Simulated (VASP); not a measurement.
# Ti (P6_3/mmc) in VASP: single point with LDA

Aim: the single point of Ti with LDA.

Everything below comes from runs of VASP 6.6.1. Logs are shortened: lines on timing, memory, paths and dates and some standing lists are left out, and cuts for length are marked.

## 1. The cell of the first run

The structure is hexagonal, space group P6_3/mmc (No. 194). The conventional cell has a = 2.864 Å, b = 2.864 Å, c = 4.535 Å, α = 90.00°, β = 90.00°, γ = 120.00°. Within 3.7 Å of Ti (site symmetry -6m2) lie 12 Ti at 2.81 to 2.86 Å.

## 2. Single point, LDA

The input, INCAR:

```
PREC = Accurate
ENCUT = 500
EDIFF = 1E-6
ISMEAR = 0
SIGMA = 0.1
LREAL = False
LASPH = True
NELM = 120
ALGO = Normal
ISIF = 2
LWAVE = False
LCHARG = False
NBANDS = 19
GGA_COMPAT = False
```

The input, KPOINTS:

```
regular mesh
0
Gamma
  18 18 10
```

The input, POSCAR:

```
Ti
1.0
    2.8637660598      0.0000000000      0.0000000000
   -1.4318830299      2.4800941583      0.0000000000
    0.0000000000      0.0000000000      4.5350467442
Ti
2
Direct
    0.3333333333      0.6666666667      0.2500000000
    0.6666666667      0.3333333333      0.7500000000
```

Potentials or basis: VASP PAW LDA potentials, release 64 (Ti_sv).

Started as:

```console
$ cat potpaw_LDA.64/Ti_sv/POTCAR > POTCAR
$ mpirun -np 1 vasp_std > vasp.out
```

OUTCAR:

```text
PREC = Accurate
   ENCUT = 500
   EDIFF = 1E-6
   ISMEAR = 0
   LREAL = False
   LASPH = True
   NELM = 120
   ISIF = 2

 ion  position               nearest neighbor table
   1  0.333  0.667  0.250-   2 2.81   2 2.81   2 2.81   2 2.81   2 2.81   2 2.81
   2  0.667  0.333  0.750-   1 2.81   1 2.81   1 2.81   1 2.81   1 2.81   1 2.81

  LATTYP: Found a hexagonal cell.
 ALAT       =     2.8637660598
 C/A-ratio  =     1.5835953948

  Lattice vectors:

 A1 = (   2.8637660598,   0.0000000000,   0.0000000000)
 A2 = (  -1.4318830299,   2.4800941583,   0.0000000000)
 A3 = (   0.0000000000,   0.0000000000,   4.5350467442)

Analysis of symmetry for initial positions (statically):
=====================================================================
 Subroutine PRICEL returns:
 Original cell was already a primitive cell.

 Routine SETGRP: Setting up the symmetry group for a
 hexagonal supercell.

 Subroutine GETGRP returns: Found 24 space group operations
 (whereof 12 operations were pure point group operations)
 out of a pool of 24 trial point group operations.

The static configuration has the point symmetry D_3d.
 The point group associated with its full space group is D_6h.

Analysis of symmetry for dynamics (positions and initial velocities):
=====================================================================
 Subroutine PRICEL returns:
 Original cell was already a primitive cell.

 Routine SETGRP: Setting up the symmetry group for a
 hexagonal supercell.

 Subroutine GETGRP returns: Found 24 space group operations
 (whereof 12 operations were pure point group operations)
 out of a pool of 24 trial point group operations.

The dynamic configuration has the point symmetry D_3d.
 The point group associated with its full space group is D_6h.

 Subroutine INISYM returns: Found 24 space group operations
 (whereof 12 operations are pure point group operations),
 and found     1 'primitive' translations

----------------------------------------------------------------------------------------

                                     Primitive cell

  volume of cell :      32.2098

  direct lattice vectors                    reciprocal lattice vectors
     2.863766060  0.000000000  0.000000000     0.349190534  0.201605249  0.000000000
    -1.431883030  2.480094158  0.000000000     0.000000000  0.403210498  0.000000000
     0.000000000  0.000000000  4.535046744     0.000000000  0.000000000  0.220504894

  length of vectors
     2.863766060  2.863766060  4.535046744     0.403210498  0.403210498  0.220504894

  position of ions in fractional coordinates (direct lattice)
     0.333333333  0.666666667  0.250000000
     0.666666667  0.333333333  0.750000000

  ion indices of the primitive-cell ions
   primitive index   ion index
                 1           1
                 2           2

----------------------------------------------------------------------------------------

 KPOINTS: regular mesh

Automatic generation of k-mesh.
 Grid dimensions read from file:
 generate k-points for:   18   18   10

 Generating k-lattice:

  Cartesian coordinates                     Fractional coordinates (reciprocal lattice)
     0.019399474  0.011200292  0.000000000     0.055555556  0.000000000  0.000000000
     0.000000000  0.022400583  0.000000000     0.000000000  0.055555556  0.000000000
     0.000000000  0.000000000  0.022050489     0.000000000  0.000000000  0.100000000

  Length of vectors
     0.022400583  0.022400583  0.022050489

  Shift w.r.t. Gamma in fractional coordinates (k-lattice)
     0.000000000  0.000000000  0.000000000

 Subroutine IBZKPT returns following result:
 ===========================================

 Found    222 irreducible k-points:

 Following reciprocal coordinates:
            Coordinates               Weight
  0.000000  0.000000  0.000000      1.000000
  0.055556  0.000000  0.000000      6.000000
  0.111111  0.000000  0.000000      6.000000
  0.166667  0.000000  0.000000      6.000000
  0.222222  0.000000  0.000000      6.000000
  0.277778  0.000000  0.000000      6.000000
[... 16 lines left out ...]
  0.333333  0.111111  0.000000     12.000000
  0.388889  0.111111  0.000000     12.000000
 [... further k-points ...]
   k-points           NKPTS =    222   k-points in BZ     NKDIM =    222   number of bands    NBANDS=     19
   number of dos      NEDOS =    301   number of ions     NIONS =      2
   total plane-waves  NPLWV =  20736
   dimension x,y,z NGX =    24 NGY =   24 NGZ =   36
   dimension x,y,z NGXF=    48 NGYF=   48 NGZF=   72
   ions per type =               2
   NGX,Y,Z   is equivalent  to a cutoff of  13.93, 13.93, 13.20 a.u.
   NGXF,Y,Z  is equivalent  to a cutoff of  27.86, 27.86, 26.39 a.u.
 SYSTEM =  unknown system
   PREC   = accura    normal or accurate (medium, high low for compatibility)
   ISTART =      0    job   : 0-new  1-cont  2-samecut
   ICHARG =      2    charge: 1-file 2-atom 10-const
   ISPIN  =      1    spin polarized calculation?
   LNONCOLLINEAR =      F non collinear calculations
   LSORBIT =      F    spin-orbit coupling
   LASPH  =      T    aspherical Exc in radial PAW
   ENCUT  =  500.0 eV  36.75 Ry    6.06 a.u.   5.22  5.22  8.27*2*pi/ulx,y,z
   NELM   =    120;   NELMIN=  2; NELMDL= -5     # of ELM steps
   EDIFF  = 0.1E-05   stopping-criterion for ELM
   LREAL  =      F    real-space projection
   EDIFFG = 0.1E-04   stopping-criterion for IOM
   NSW    =      0    number of steps for IOM
   IBRION =     -1    ionic relax: 0-MD 1-quasi-New 2-CG
   NFREE  =      0    steps in history (QN), initial steepest desc. (CG)
   ISIF   =      2    stress and relaxation
   ISYM   =      2    0-nonsym 1-usesym 2-fastsym
   POTIM  = 0.5000    time-step for ionic-motion
   TEBEG  =    0.0;   TEEND  =   0.0 temperature during run
   PSTRESS=    0.0 pullay stress
   NELECT =      24.0000    total number of electrons
   NUPDOWN=      -1.0000    fix difference up-down
   EMIN   =  10.00;   EMAX   =-10.00  energy-range for DOS
   EFERMI =   0.00;   METHOD = LEGACY
   ISMEAR =     0;   SIGMA  =   0.10  broadening in eV -4-tet -1-fermi 0-gaus
   EFERMI_NEDOS =   21; number of points for ismear=-14 and -15
   IALGO  =     38    algorithm
   IMIX   =      4    mixing-type and parameters
     AMIX     =   0.40;   BMIX     =  1.00
     AMIX_MAG =   1.60;   BMIX_MAG =  1.00
  volume/ion in A,a.u.               =      16.10       108.68
  Fermi-wavevector in a.u.,A,eV,Ry     =   1.484167  2.804669 29.970254  2.202752
  Thomas-Fermi vector in A             =   2.597738
   LORBIT       =      0    0 simple, 1 ext, 2 COOP (PROOUT), +10 PAW based schemes
   GGA     = CA    functional components
   LHFCALC =     F    Hartree Fock is set to
   AEXX    =    0.0000 exact exchange contribution
   IVDW    =     0    specifies the selected vdW correction
   LEPSILON=     F    determine dielectric tensor
   LRPA    =     F    only Hartree local field effects (RPA)
 non-spin polarized calculation
 Gauss-broadening in eV      SIGMA  =   0.10
  energy-cutoff  :      500.00
  volume of cell :       32.21
 maximum number of plane-waves:       840
 NGX is ok and might be reduce to    24

 number of electron      24.0000003 magnetization

 Free energy of the ion-electron system (eV)
  ---------------------------------------------------
  ext. energy  EPLUGINS =         0.00000000
  ---------------------------------------------------
  free energy    TOTEN  =       -17.10470941 eV

  energy without entropy =      -17.09486311  energy(sigma->0) =      -17.09978626

 E-fermi :   8.9186     XC(G=0): -12.1509

 val. band max:        8.9166901395   @ k =   0.3889   0.1667   0.3000
 cond. band min:       8.9217865328   @ k =   0.0556   0.0000   0.5000
 fundamental gap:      0.0050963933
 Fermi energy:         8.9185996284

 k-point     1 :       0.0000    0.0000    0.0000
  band No.  band energies     occupation
      1     -47.1372      2.00000
      2     -46.9414      2.00000
      3     -24.2126      2.00000
      4     -23.3792      2.00000
      5     -23.3792      2.00000
      6     -23.2817      2.00000
[... 11 lines left out ...]
     18      10.6244      0.00000
     19      12.3337      0.00000

 k-point     2 :       0.0556    0.0000    0.0000
  band No.  band energies     occupation
      1     -47.1329      2.00000
      2     -46.9397      2.00000
      3     -24.2037      2.00000
      4     -23.3978      2.00000
      5     -23.3854      2.00000
      6     -23.2855      2.00000
[... 11 lines left out ...]
     18      10.5691      0.00000
     19      12.3644      0.00000

 k-point     3 :       0.1111    0.0000    0.0000
  band No.  band energies     occupation
      1     -47.1202      2.00000
      2     -46.9348      2.00000
      3     -24.1774      2.00000
      4     -23.4516      2.00000
      5     -23.4030      2.00000
      6     -23.3237      2.00000
[... 11 lines left out ...]
     18      10.4906      0.00000
     19      12.4414      0.00000

 k-point     4 :       0.1667    0.0000    0.0000
  band No.  band energies     occupation
      1     -47.1003      2.00000
      2     -46.9276      2.00000
      3     -24.1354      2.00000
      4     -23.5344      2.00000
      5     -23.4293      2.00000
      6     -23.4067      2.00000
[... 11 lines left out ...]
     18      10.7743      0.00000
     19      12.5355      0.00000

 k-point     5 :       0.2222    0.0000    0.0000
  band No.  band energies     occupation
      1     -47.0752      2.00000
      2     -46.9194      2.00000
      3     -24.0804      2.00000
      4     -23.6366      2.00000
      5     -23.5058      2.00000
      6     -23.4604      2.00000
[... 11 lines left out ...]
     18      11.1418      0.00000
     19      12.6243      0.00000
[... 334 lines left out ...]
      2     -46.9098      2.00000
      3     -23.9952      2.00000
      4     -23.7413      2.00000
      5     -23.6610      2.00000
      6     -23.4887      2.00000
[... 11 lines left out ...]
     18      11.9507      0.00000
     19      12.6389      0.00000

 k-point    22 :       0.2778    0.1111    0.0000
  band No.  band energies     occupation
      1     -47.0112      2.00000
      2     -46.9052      2.00000
      3     -23.9281      2.00000
      4     -23.8375      2.00000
      5     -23.7250      2.00000
      6     -23.5356      2.00000
[... 11 lines left out ...]
     18      12.4798      0.00000
     19      12.6743      0.00000

 k-point    23 :       0.3333    0.1111    0.0000
  band No.  band energies     occupation
      1     -46.9869      2.00000
      2     -46.9036      2.00000
      3     -23.9159      2.00000
      4     -23.8629      2.00000
      5     -23.7764      2.00000
      6     -23.5735      2.00000
[... 11 lines left out ...]
     18      12.6979      0.00000
     19      13.0281      0.00000

 k-point    24 :       0.3889    0.1111    0.0000
  band No.  band energies     occupation
      1     -46.9689      2.00000
      2     -46.9048      2.00000
      3     -23.9669      2.00000
      4     -23.8102      2.00000
      5     -23.8099      2.00000
      6     -23.5979      2.00000
[... 11 lines left out ...]
     18      12.7111      0.00000
     19      13.5817      0.00000

 [... further k-points ...]

------------------------ aborting loop because EDIFF is reached ----------------------------------------

  FORCE on cell =-STRESS in cart. coord.  units (eV):
  Direction    XX          YY          ZZ          XY          YZ          ZX
  --------------------------------------------------------------------------------------
  -------------------------------------------------------------------------------------
  Total       -0.0306697     -0.0306697     -0.0288522      0.0000000      0.0000000     -0.0000000
  in kB       -1.5255735     -1.5255735     -1.4351646      0.0000000      0.0000000     -0.0000000
  external PRESSURE =      -1.4954372 kB  Pullay stress =       0.0000000 kB

 VOLUME and BASIS-vectors are now :
 -----------------------------------------------------------------------------
  energy-cutoff  :      500.00
  volume of cell :       32.21
      direct lattice vectors                 reciprocal lattice vectors
     2.863766060  0.000000000  0.000000000     0.349190534  0.201605249  0.000000000
    -1.431883030  2.480094158  0.000000000     0.000000000  0.403210498  0.000000000
     0.000000000  0.000000000  4.535046744     0.000000000  0.000000000  0.220504894

 POSITION                                       TOTAL-FORCE (eV/Angst)
 -----------------------------------------------------------------------------------
     -0.00000      1.65340      1.13376         0.000000      0.000000      0.000000
      1.43188      0.82670      3.40129        -0.000000      0.000000      0.000000
 -----------------------------------------------------------------------------------
    total drift:                               -0.000000      0.000000     -0.000000

  FREE ENERGIE OF THE ION-ELECTRON SYSTEM (eV)
  ---------------------------------------------------
  free  energy   TOTEN  =       -17.1047094111 eV

  energy  without entropy=      -17.0948631134  energy(sigma->0) =      -17.09978626
```

It took 73 s on 1 thread of Intel Xeon (Emerald Rapids), shared host; peak memory 0.22 GiB.

Results:

```
Free energy            : -17.1047 eV
Pressure               : -0.1 GPa
Band gap on the k mesh : zero (bands 12 and 13 overlap by 1.15 eV)
```
